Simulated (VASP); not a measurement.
# FePt (Pm-3m) in VASP: settings compared, part 2 of 2

VASP 6.6.1. The steps go on from the part before.

## (3) Single point, r2SCAN, collinear spin, ferromagnetic start

The input, POSCAR:

```
FePt
1.0
    3.0592809269      0.0000000000      0.0000000000
    0.0000000000      3.0592809269      0.0000000000
    0.0000000000      0.0000000000      3.0592809269
Fe Pt
1 1
Direct
    0.0000000000      0.0000000000      0.0000000000
    0.5000000000      0.5000000000      0.5000000000
```

The input, INCAR.step1:

```
SYSTEM = FePt
PREC = Accurate ; ENCUT = 520
ISMEAR = 0 ; SIGMA = 0.1
LREAL = .False. ; LASPH = .True.
NELM = 150 ; ISPIN = 2
MAGMOM = 3 0 ; LMAXMIX = 4
NBANDS = 20 ; GGA = PE
ALGO = Normal ; EDIFF = 1E-4
LWAVE = .True. ; LCHARG = .False.
```

The input, INCAR.step2:

```
SYSTEM = FePt
PREC = Accurate ; ENCUT = 520
EDIFF = 1E-6 ; ISMEAR = 0
SIGMA = 0.1 ; LREAL = .False.
LASPH = .True. ; NELM = 150
ALGO = Normal ; ISIF = 2
LWAVE = .False. ; LCHARG = .True.
ISPIN = 2 ; MAGMOM = 3 0
LORBIT = 11 ; LMAXMIX = 4
METAGGA = R2SCAN ; LMIXTAU = .True.
LELF = .True. ; LVHAR = .True.
NBANDS = 20 ; ISTART = 1
```

The input, KPOINTS:

```
Automatic mesh
0
Gamma
  14 14 14
  0 0 0
```

Potentials or basis: VASP PAW PBE potentials, release 64 (Fe, Pt).

On the command line:

```
> cat potpaw_PBE.64/Fe/POTCAR potpaw_PBE.64/Pt/POTCAR > POTCAR
> cp INCAR.step1 INCAR
> mpirun -np 1 vasp_std > vasp.out
> cp INCAR.step2 INCAR
> mpirun -np 1 vasp_std > vasp.out
```

OUTCAR:

```text
SYSTEM = FePt
   PREC = Accurate
   ENCUT = 520
   EDIFF = 1E-6
   ISMEAR = 0
   LREAL = .False.
   LASPH = .True.
   NELM = 150
   ISIF = 2
   ISPIN = 2
   LORBIT = 11
   METAGGA = R2SCAN
   ISTART = 1

 ion  position               nearest neighbor table
   1  0.000  0.000  0.000-   2 2.65   2 2.65   2 2.65   2 2.65   2 2.65   2 2.65   2 2.65   2 2.65

   2  0.500  0.500  0.500-   1 2.65   1 2.65   1 2.65   1 2.65   1 2.65   1 2.65   1 2.65   1 2.65

  LATTYP: Found a simple cubic cell.
 ALAT       =     3.0592809269

  Lattice vectors:

 A1 = (   3.0592809269,   0.0000000000,   0.0000000000)
 A2 = (   0.0000000000,   3.0592809269,   0.0000000000)
 A3 = (   0.0000000000,   0.0000000000,   3.0592809269)

[... 1319 lines left out ...]
 -----------------------------------------------------------------------------
  energy-cutoff  :      520.00
  volume of cell :       28.63
      direct lattice vectors                 reciprocal lattice vectors
     3.059280927  0.000000000  0.000000000     0.326874198  0.000000000  0.000000000
     0.000000000  3.059280927  0.000000000     0.000000000  0.326874198  0.000000000
     0.000000000  0.000000000  3.059280927     0.000000000  0.000000000  0.326874198

 POSITION                                       TOTAL-FORCE (eV/Angst)
 -----------------------------------------------------------------------------------
      0.00000      0.00000      0.00000         0.000000      0.000000      0.000000
      1.52964      1.52964      1.52964         0.000000      0.000000      0.000000
 -----------------------------------------------------------------------------------
    total drift:                                0.000000     -0.000000     -0.000000

  FREE ENERGIE OF THE ION-ELECTRON SYSTEM (eV)
  ---------------------------------------------------
  free  energy   TOTEN  =       -66.2291055451 eV

  energy  without entropy=      -66.2182769354  energy(sigma->0) =      -66.22369124

 total charge

# of ion       s       p       d       tot
------------------------------------------
    1        0.415   0.463   6.031   6.909
    2        0.689   0.587   8.091   9.367
--------------------------------------------------
tot          1.104   1.050  14.122  16.277

 magnetization (x)

# of ion       s       p       d       tot
------------------------------------------
    1        0.028   0.011   3.262   3.301
    2       -0.039  -0.065   0.413   0.309
--------------------------------------------------
tot         -0.012  -0.054   3.676   3.610
```

OSZICAR.step1:

```text
N       E                     dE             d eps       ncg     rms          rms(c)
DAV:   1     0.941005694163E+02    0.94101E+02   -0.83923E+03 10144   0.988E+02
DAV:   2    -0.120818779988E+02   -0.10618E+03   -0.93342E+02  9808   0.216E+02
DAV:   3    -0.159042267528E+02   -0.38223E+01   -0.37101E+01 11088   0.470E+01
DAV:   4    -0.159476509023E+02   -0.43424E-01   -0.43393E-01 10912   0.424E+00
DAV:   5    -0.159487544301E+02   -0.11035E-02   -0.11035E-02 11500   0.764E-01    0.170E+01
DAV:   6    -0.199898958356E+02   -0.40411E+01   -0.20957E+01 10708   0.801E+01    0.353E+01
DAV:   7    -0.144561175606E+02    0.55338E+01   -0.78951E+00 11992   0.691E+01    0.777E+00
DAV:   8    -0.145201768338E+02   -0.64059E-01   -0.39881E-01 12012   0.727E+00    0.372E+00
DAV:   9    -0.144763713074E+02    0.43806E-01   -0.53132E-02 14096   0.366E+00    0.170E+00
DAV:  10    -0.144739832701E+02    0.23880E-02   -0.37602E-02 14216   0.290E+00    0.918E-01
DAV:  11    -0.144717394753E+02    0.22438E-02   -0.61938E-03 13824   0.138E+00    0.298E-01
DAV:  12    -0.144718477682E+02   -0.10829E-03   -0.45922E-04 11340   0.307E-01    0.918E-02
DAV:  13    -0.144718584159E+02   -0.10648E-04   -0.62595E-05  5708   0.129E-01
   1 F= -.14471858E+02 E0= -.14465166E+02  d E =-.133851E-01  mag=     3.4492
```

It took 6.2 min on 1 thread of AMD EPYC 7R13 (Zen 3), shared host; peak memory 0.21 GiB.

Results:

```yaml
Free_energy: -66.2291 eV
Pressure: -1.7 GPa
Net_moment: 3.64 μB per cell
Site_moments: Fe +3.30; Pt +0.31 μB
Valence_electrons_inside_the_program's_atomic_spheres: Fe 6.91; Pt 9.37
```

Caveat: the PAW data sets were made with another functional, which shifts forces and pressure a little; spin-orbit coupling is left out, which moves the levels of the heavy elements.

## (4) Single point, PBE, collinear spin, antiferromagnetic start

The input, INCAR:

```
PREC = Accurate
ENCUT = 520
EDIFF = 1E-7
ISMEAR = 0
SIGMA = 0.1
LREAL = False
LASPH = True
NELM = 150
ALGO = Fast
ISIF = 2
LWAVE = False
LCHARG = False
ISPIN = 2
MAGMOM = 3 -3 0 0
LORBIT = 11
LMAXMIX = 4
GGA = PE
NBANDS = 30
```

The input, KPOINTS:

```
regular mesh
0
Gamma
  14 14 7
```

The input, POSCAR:

```
FePt
1.0
    3.0592809269      0.0000000000      3.0592809269
    0.0000000000      3.0592809269      3.0592809269
    0.0000000000      0.0000000000      6.1185618538
Fe Pt
2 2
Direct
    0.0000000000      0.0000000000      0.0000000000
    0.0000000000      0.0000000000      0.5000000000
    0.5000000000      0.5000000000      0.7500000000
    0.5000000000      0.5000000000      0.2500000000
```

On the command line:

```
> cat potpaw_PBE.64/Fe/POTCAR potpaw_PBE.64/Pt/POTCAR > POTCAR
> mpirun -np 1 vasp_std > vasp.out
```

Wall time 6.4 min (1 thread of AMD EPYC 7R13 (Zen 3), shared host); peak memory 0.33 GiB.

Results (log left out):

* Free energy: -29.0688 eV
* Pressure: -1.3 GPa
* Band gap on the k mesh: zero (filled and empty bands overlap)
* Net moment: 0.00 μB per cell
* Site moments: Fe +3.03, -3.03; Pt +0.00 μB
* Valence electrons inside the program's atomic spheres: Fe 6.93; Pt 9.33

Levels at points of the mesh, in eV from the Fermi level:
Spin up:
| k point | band 15 | band 16 | band 17 | band 18 | band 19 | band 20 | band 21 | band 22 |
| --- | --- | --- | --- | --- | --- | --- | --- | --- |
| (0.00, 0.00, 0.00) | -0.81 | -0.81 | 0.24 | 0.24 | 0.24 | 0.82 | 0.82 | 5.94 |
| (0.50, 0.00, 0.00) | -1.89 | -0.88 | -0.38 | -0.34 | -0.34 | -0.05 | 0.30 | 0.77 |
Spin down:
```tsv
k point	band 16	band 17	band 18	band 19	band 20	band 21
(0.00, 0.00, 0.00)	-0.81	0.24	0.24	0.24	0.82	0.82
(0.50, 0.00, 0.00)	-0.88	-0.38	-0.34	-0.34	-0.05	0.30
```

Caveat: the antiferromagnetic order is the one typed at the start, and another may lie lower; spin-orbit coupling is left out, which moves the levels of the heavy elements.

## (5) Overview

```tsv
level	spin	cell	k mesh	gap on the mesh (eV)	pressure (GPa)	moment (μB)
PBE	collinear, ferromagnetic start	a = 3.059 Å, 2 atoms, atomic positions A	14 × 14 × 14	none	-0.5	3.45
r2SCAN	collinear, ferromagnetic start	a = 3.059 Å, 2 atoms, atomic positions A	14 × 14 × 14	none	-1.7	3.64
PBE	collinear, antiferromagnetic start	a = 4.326, b = 4.326, c = 6.119 Å, angles 45.0, 45.0, 60.0°, 4 atoms, atomic positions B	14 × 14 × 7	none	-1.3	0.00
```

Alike in all rows: task single point; potentials or basis VASP PAW PBE potentials, release 64 (Fe, Pt); cutoff (eV) 520; smearing gaussian 0.1 eV.

Caveats: spin-orbit coupling is left out, which moves the levels of the heavy elements; the PAW data sets were made with another functional, which shifts forces and pressure a little (at least some runs); the antiferromagnetic order is the one typed at the start, and another may lie lower (at least some runs).

Absolute energies hang on the potentials; compare differences alone.
